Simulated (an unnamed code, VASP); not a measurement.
**Two plane-wave programs on S**

```
S
1.0
     3.81411    0.00000    0.00000
    -1.90706    3.30312    0.00000
     0.00000    0.00000    9.79218
S
4
Direct
  0.33333 0.66667 0.16100
  0.66667 0.33333 0.66100
  0.33333 0.66667 0.33900
  0.66667 0.33333 0.83900
```

Alike in both runs: task relaxation of cell and atoms; functional PBE; k mesh 6 × 6 × 2; occupations gaussian, width 0.1 eV; no spin polarisation.

```csv
,VASP,unnamed code
version,VASP 6.6.1,unnamed code
potentials or method,"VASP PAW PBE potentials, release 64 (S), cutoff 600 eV","scalar-relativistic, plane waves, PAW"
valence electrons in the cell,24,24
```

```tsv
	VASP	unnamed code	unnamed code less VASP
gap on the k mesh at the Fermi level, each at its own relaxed structure (eV)	none	none	-
relaxed volume (Å³/atom)	22.88	22.74	-0.146
relaxed cell length with the largest relative difference (Å)	10.206	10.117	-0.0890
```

A gap of «none» marks a metal or a gap that the smearing closes.

Noted on VASP's run: the volume moved by over 15 %.
